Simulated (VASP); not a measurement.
# TePdO in VASP: a series of runs

Aim: see how the results for TePdO move with the level of theory and the settings. Levels: PBE, r2SCAN. Tasks: single point, relaxation of cell and atoms.

All numbers are computed with VASP 6.6.1; they aren't measurements. Logs are shortened: lines on timing, memory, paths and dates and some standing lists are left out, and cuts for length are marked.

## Step 1: The cell of the first run

The cell holds a slab with vacuum, 3 atoms: a = 3.617 Å, b = 3.617 Å, c = 29.603 Å, α = 90.00°, β = 90.00°, γ = 120.00°.

## Step 2: Single point, PBE

INCAR

```
PREC     = Accurate       # precision mode
ENCUT    = 520            # plane-wave cutoff, eV
EDIFF    = 1E-6           # SCF threshold, eV
ISMEAR   = -1             # smearing method
SIGMA    = 0.02           # smearing width, eV
LREAL    = F              # projectors in reciprocal space
LASPH    = T              # aspherical terms in the spheres
NELM     = 60             # most SCF steps
ALGO     = Normal         # electronic algorithm
ISIF     = 2              # what is computed and relaxed
LWAVE    = F              # write WAVECAR
LCHARG   = F              # write CHGCAR
LDIPOL   = T            
IDIPOL   = 3            
DIPOL    = 0.5 0.5 0.304
GGA      = PE             # functional
NBANDS   = 18             # bands
```

KPOINTS

```
Automatic mesh
0
Gamma
  12 12 1
```

POSCAR

```
TePdO
1.0
    3.6165077917      0.0000000000      0.0000000000
   -1.8082538959      3.1319876206      0.0000000000
    0.0000000000      0.0000000000     29.6027251312
Pd O Te
1 1 1
Direct
    0.0000000000      0.0000000000      0.3109652531
    0.3333333333      0.6666666667      0.3395680570
    0.6666666667      0.3333333333      0.2615448813
```

Potentials or basis: VASP PAW PBE potentials, release 64 (Pd, O, Te).

Launch:

```sh
cat potpaw_PBE.64/Pd/POTCAR potpaw_PBE.64/O/POTCAR potpaw_PBE.64/Te/POTCAR > POTCAR
mpirun -np 1 vasp_std > vasp.out
```

OUTCAR:

```text
PREC = Accurate
   ENCUT = 520
   EDIFF = 1E-6
   ISMEAR = -1
   LREAL = F
   LASPH = T
   NELM = 60
   ISIF = 2
   GGA = PE

 ion  position               nearest neighbor table
   1  0.000  0.000  0.311-   2 2.25   2 2.25   2 2.25   3 2.55   3 2.55   3 2.55
   2  0.333  0.667  0.340-   1 2.25   1 2.25   1 2.25
   3  0.667  0.333  0.262-   1 2.55   1 2.55   1 2.55

  LATTYP: Found a hexagonal cell.
 ALAT       =     3.6165077917
 C/A-ratio  =     8.1854448646

  Lattice vectors:

 A1 = (   3.6165077917,   0.0000000000,   0.0000000000)
 A2 = (  -1.8082538959,   3.1319876206,   0.0000000000)
 A3 = (   0.0000000000,   0.0000000000,  29.6027251312)

Analysis of symmetry for initial positions (statically):
=====================================================================
 Subroutine PRICEL returns:
 Original cell was already a primitive cell.

 Routine SETGRP: Setting up the symmetry group for a
 hexagonal supercell.

 Subroutine GETGRP returns: Found  6 space group operations
 (whereof  6 operations were pure point group operations)
 out of a pool of 24 trial point group operations.

The static configuration has the point symmetry C_3v.

Analysis of symmetry for dynamics (positions and initial velocities):
=====================================================================
 Subroutine PRICEL returns:
 Original cell was already a primitive cell.

 Routine SETGRP: Setting up the symmetry group for a
 hexagonal supercell.

 Subroutine GETGRP returns: Found  6 space group operations
 (whereof  6 operations were pure point group operations)
 out of a pool of 24 trial point group operations.

The dynamic configuration has the point symmetry C_3v.

 Subroutine INISYM returns: Found  6 space group operations
 (whereof  6 operations are pure point group operations),
 and found     1 'primitive' translations

----------------------------------------------------------------------------------------

                                     Primitive cell

  volume of cell :     335.3059

  direct lattice vectors                    reciprocal lattice vectors
     3.616507792  0.000000000  0.000000000     0.276509843  0.159643032  0.000000000
    -1.808253896  3.131987621  0.000000000     0.000000000  0.319286064  0.000000000
     0.000000000  0.000000000 29.602725131     0.000000000  0.000000000  0.033780674

  length of vectors
     3.616507792  3.616507792 29.602725131     0.319286064  0.319286064  0.033780674

  position of ions in fractional coordinates (direct lattice)
     0.000000000  0.000000000  0.310965253
     0.333333333  0.666666667  0.339568057
     0.666666667  0.333333333  0.261544881

  ion indices of the primitive-cell ions
   primitive index   ion index
                 1           1
                 2           2
                 3           3

----------------------------------------------------------------------------------------

 KPOINTS: Automatic mesh

Automatic generation of k-mesh.
 Grid dimensions read from file:
 generate k-points for:   12   12    1

 Generating k-lattice:

  Cartesian coordinates                     Fractional coordinates (reciprocal lattice)
     0.023042487  0.013303586  0.000000000     0.083333333 -0.000000000  0.000000000
     0.000000000  0.026607172  0.000000000     0.000000000  0.083333333  0.000000000
     0.000000000  0.000000000  0.033780674     0.000000000  0.000000000  1.000000000

  Length of vectors
     0.026607172  0.026607172  0.033780674

  Shift w.r.t. Gamma in fractional coordinates (k-lattice)
     0.000000000  0.000000000  0.000000000

 Subroutine IBZKPT returns following result:
 ===========================================

 Found     19 irreducible k-points:

 Following reciprocal coordinates:
            Coordinates               Weight
  0.000000  0.000000  0.000000      1.000000
  0.083333 -0.000000  0.000000      6.000000
  0.166667 -0.000000  0.000000      6.000000
  0.250000 -0.000000  0.000000      6.000000
  0.333333 -0.000000  0.000000      6.000000
  0.416667 -0.000000  0.000000      6.000000
[... 11 lines left out ...]
  0.333333  0.250000  0.000000     12.000000
  0.333333  0.333333  0.000000      2.000000
   k-points           NKPTS =     19   k-points in BZ     NKDIM =     19   number of bands    NBANDS=     18
   number of dos      NEDOS =    301   number of ions     NIONS =      3
   total plane-waves  NPLWV = 175616
   dimension x,y,z NGX =    28 NGY =   28 NGZ =  224
   dimension x,y,z NGXF=    56 NGYF=   56 NGZF=  448
   ions per type =               1   1   1
   NGX,Y,Z   is equivalent  to a cutoff of  12.87, 12.87, 12.58 a.u.
   NGXF,Y,Z  is equivalent  to a cutoff of  25.74, 25.74, 25.16 a.u.
 SYSTEM =  unknown system
   PREC   = accura    normal or accurate (medium, high low for compatibility)
   ISTART =      0    job   : 0-new  1-cont  2-samecut
   ICHARG =      2    charge: 1-file 2-atom 10-const
   ISPIN  =      1    spin polarized calculation?
   LNONCOLLINEAR =      F non collinear calculations
   LSORBIT =      F    spin-orbit coupling
   LASPH  =      T    aspherical Exc in radial PAW
   ENCUT  =  520.0 eV  38.22 Ry    6.18 a.u.   6.72  6.72 55.04*2*pi/ulx,y,z
   NELM   =     60;   NELMIN=  2; NELMDL= -5     # of ELM steps
   EDIFF  = 0.1E-05   stopping-criterion for ELM
   LREAL  =      F    real-space projection
   EDIFFG = 0.1E-04   stopping-criterion for IOM
   NSW    =      0    number of steps for IOM
   IBRION =     -1    ionic relax: 0-MD 1-quasi-New 2-CG
   NFREE  =      0    steps in history (QN), initial steepest desc. (CG)
   ISIF   =      2    stress and relaxation
   ISYM   =      2    0-nonsym 1-usesym 2-fastsym
   POTIM  = 0.5000    time-step for ionic-motion
   TEBEG  =    0.0;   TEEND  =   0.0 temperature during run
   PSTRESS=    0.0 pullay stress
   NELECT =      22.0000    total number of electrons
   NUPDOWN=      -1.0000    fix difference up-down
   EMIN   =  10.00;   EMAX   =-10.00  energy-range for DOS
   EFERMI =   0.00;   METHOD = LEGACY
   ISMEAR =    -1;   SIGMA  =   0.02  broadening in eV -4-tet -1-fermi 0-gaus
   EFERMI_NEDOS =   21; number of points for ismear=-14 and -15
   IALGO  =     38    algorithm
   IMIX   =      4    mixing-type and parameters
     AMIX     =   0.40;   BMIX     =  1.00
     AMIX_MAG =   1.60;   BMIX_MAG =  1.00
  volume/ion in A,a.u.               =     111.77       754.25
  Fermi-wavevector in a.u.,A,eV,Ry     =   0.660291  1.247769  5.931924  0.435984
  Thomas-Fermi vector in A             =   1.732693
   LORBIT       =      0    0 simple, 1 ext, 2 COOP (PROOUT), +10 PAW based schemes
   GGA     = PE    functional components
   LHFCALC =     F    Hartree Fock is set to
   AEXX    =    0.0000 exact exchange contribution
   IVDW    =     0    specifies the selected vdW correction
   LEPSILON=     F    determine dielectric tensor
   LRPA    =     F    only Hartree local field effects (RPA)
 non-spin polarized calculation
  energy-cutoff  :      520.00
  volume of cell :      335.31
 maximum number of plane-waves:      9087
 NGX is ok and might be reduce to    28
   NGX = 13   NGY = 13   NGZ =111

 number of electron      22.0000001 magnetization

 dipolmoment           0.000000      0.000000      0.187966 electrons x Angstroem

 Free energy of the ion-electron system (eV)
  ---------------------------------------------------
  ext. energy  EPLUGINS =         0.00000000
  ---------------------------------------------------
  free energy    TOTEN  =       -13.30733775 eV

  energy without entropy =      -13.30468225  energy(sigma->0) =      -13.30601000

 E-fermi :  -3.8931     XC(G=0):  -2.1506

 val. band max:       -3.9104095243   @ k =   0.1667   0.1667   0.0000
 cond. band min:      -3.8341976622   @ k =   0.3333   0.2500   0.0000
 fundamental gap:      0.0762118621
 Fermi energy:        -3.8931120657

 k-point     1 :       0.0000    0.0000    0.0000
  band No.  band energies     occupation
      1     -20.4820      2.00000
      2     -16.3724      2.00000
      3      -8.7903      2.00000
      4      -8.7903      2.00000
      5      -8.5888      2.00000
      6      -6.8019      2.00000
[... 10 lines left out ...]
     17       1.9635      0.00000
     18       2.9334      0.00000

 k-point     2 :       0.0833   -0.0000    0.0000
  band No.  band energies     occupation
      1     -20.4635      2.00000
      2     -16.3179      2.00000
      3      -8.9358      2.00000
      4      -8.7441      2.00000
      5      -8.3654      2.00000
      6      -6.8784      2.00000
[... 10 lines left out ...]
     17       2.0852      0.00000
     18       3.0296      0.00000

 k-point     3 :       0.1667   -0.0000    0.0000
  band No.  band energies     occupation
      1     -20.4143      2.00000
      2     -16.1561      2.00000
      3      -9.0357      2.00000
      4      -8.6174      2.00000
      5      -8.0731      2.00000
      6      -7.1130      2.00000
[... 10 lines left out ...]
     17       2.4106      0.00000
     18       3.2358      0.00000

 k-point     4 :       0.2500   -0.0000    0.0000
  band No.  band energies     occupation
      1     -20.3506      2.00000
      2     -15.8972      2.00000
      3      -9.0224      2.00000
      4      -8.4513      2.00000
      5      -8.0866      2.00000
      6      -7.2849      2.00000
[... 270 lines left out ...]
      4      -8.2079      2.00000
      5      -8.0943      2.00000
      6      -7.7725      2.00000
[... 10 lines left out ...]
     17       3.7798      0.00000
     18       4.3453      0.00000

 k-point    18 :       0.3333    0.2500    0.0000
  band No.  band energies     occupation
      1     -20.2217      2.00000
      2     -15.0122      2.00000
      3      -9.3876      2.00000
      4      -8.4361      2.00000
      5      -7.8356      2.00000
      6      -7.6005      2.00000
[... 10 lines left out ...]
     17       4.6505      0.00000
     18       4.9797      0.00000

 k-point    19 :       0.3333    0.3333    0.0000
  band No.  band energies     occupation
      1     -20.2157      2.00000
      2     -14.9467      2.00000
      3      -9.3044      2.00000
      4      -8.6173      2.00000
      5      -7.7761      2.00000
      6      -7.4517      2.00000
[... 10 lines left out ...]
     17       4.9737      0.00000
     18       5.4888      0.00000

------------------------ aborting loop because EDIFF is reached ----------------------------------------

 vacuum level on the upper side and lower side of the slab       (xc-potential included)         1.468        -1.481

  FORCE on cell =-STRESS in cart. coord.  units (eV):
  Direction    XX          YY          ZZ          XY          YZ          ZX
  --------------------------------------------------------------------------------------
  -------------------------------------------------------------------------------------
  Total       -0.0277895     -0.0277895     -0.0755375      0.0000000      0.0000000     -0.0000000
  in kB       -0.1327851     -0.1327851     -0.3609373      0.0000000      0.0000000     -0.0000000
  external PRESSURE =      -0.2088359 kB  Pullay stress =       0.0000000 kB

 VOLUME and BASIS-vectors are now :
 -----------------------------------------------------------------------------
  energy-cutoff  :      520.00
  volume of cell :      335.31
      direct lattice vectors                 reciprocal lattice vectors
     3.616507792  0.000000000  0.000000000     0.276509843  0.159643032  0.000000000
    -1.808253896  3.131987621  0.000000000     0.000000000  0.319286064  0.000000000
     0.000000000  0.000000000 29.602725131     0.000000000  0.000000000  0.033780674

 POSITION                                       TOTAL-FORCE (eV/Angst)
 -----------------------------------------------------------------------------------
      0.00000      0.00000      9.20542         0.000000     -0.000000     -0.012701
     -0.00000      2.08799     10.05214        -0.000000      0.000000     -0.014935
      1.80825      1.04400      7.74244         0.000000     -0.000000      0.027636
 -----------------------------------------------------------------------------------
    total drift:                               -0.000001      0.000000      0.000112

  FREE ENERGIE OF THE ION-ELECTRON SYSTEM (eV)
  ---------------------------------------------------
  free  energy   TOTEN  =       -13.3073377483 eV

  energy  without entropy=      -13.3046822494  energy(sigma->0) =      -13.30601000

 vacuum level on the upper side and lower side of the slab         3.487         0.487
```

Wall time 5 min (1 thread of Oxide Virtual Turin-like, shared host); peak memory 0.45 GiB.

What came out:

| Quantity | Value |
| --- | --- |
| Free energy | -13.3073 eV |
| Largest force | 0.028 eV/Å |
| Band gap on the k mesh | zero (bands 11 and 12 overlap by 0.09 eV) |

Forces on the atoms (eV/Å):
```
Pd   0.000  0.000 -0.013
O    0.000  0.000 -0.015
Te   0.000  0.000  0.028
```

Levels at points of the mesh, in eV from the Fermi level:
| k point | band 8 | band 9 | band 10 | band 11 | band 12 | band 13 | band 14 | band 15 |
| --- | --- | --- | --- | --- | --- | --- | --- | --- |
| (0.00, 0.00, 0.00) | -1.99 | -0.36 | -0.23 | -0.23 | 2.63 | 2.63 | 3.64 | 4.60 |
| (0.50, 0.00, 0.00) | -2.66 | -2.01 | -1.69 | -0.69 | 1.23 | 1.93 | 4.65 | 5.82 |

Caveat: spin-orbit coupling is left out, which moves the levels of the heavy elements.

[end of part 1 of 3]

The gap in the log of VASP goes by the Fermi energy; the results here count the filled bands.